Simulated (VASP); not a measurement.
Here is a VASP 6.6.1 calculation.

Contents of INCAR:

```
ALGO = Normal ; EDIFF = 1E-8
ENCUT = 400 ; GGA = PS
GGA_COMPAT = False ; ISIF = 2
ISMEAR = -1 ; LASPH = True
LCHARG = False ; LEFG = True
LREAL = False ; LWAVE = False
NBANDS = 17 ; NELM = 120
PREC = Accurate ; SIGMA = 0.01
```

Contents of KPOINTS:

```
k-points
0
Gamma
  7 7 7
```

File POSCAR:

```
SnSe
1.0
    0.0000000000      3.0702000000      3.0100000000
    3.0702000000      0.0000000000      3.0100000000
    3.0702000000      3.0702000000      0.0000000000
Sn Se
1 1
Direct
    0.0000000000      0.0000000000      0.0000000000
    0.5000000000      0.5000000000      0.5000000000
```

Potentials or basis: VASP PAW PBE potentials, release 64 (Sn_d, Se).

Run with:

```sh
$ cat potpaw_PBE.64/Sn_d/POTCAR potpaw_PBE.64/Se/POTCAR > POTCAR
$ mpirun -np 1 vasp_std > vasp.out
```

(1) What does it give for the pressure?

(2) What does it give for the band gap on the k mesh?

Answers

(1) -3.6 GPa.

(2) 0.74 eV (least direct gap 0.76 eV).

Caveat: the cell differs from its parent crystal (equal xx and yy strain of +2 %); the cell stands under tension; semilocal functionals underestimate gaps, and a narrow one can read as zero; without QUAD_EFG the Cq values of the log hold for a quadrupole moment of 1 mb, not for the nuclei; the PAW data sets were made with another functional, which shifts forces and pressure a little; spin-orbit coupling is left out, which moves the levels of the heavy elements.

The VASP run behind this (2 atoms in its input) needed 45 s (wall time) on one MPI rank of Intel Xeon 8259CL. The host was shared with other jobs, which can slow a run.
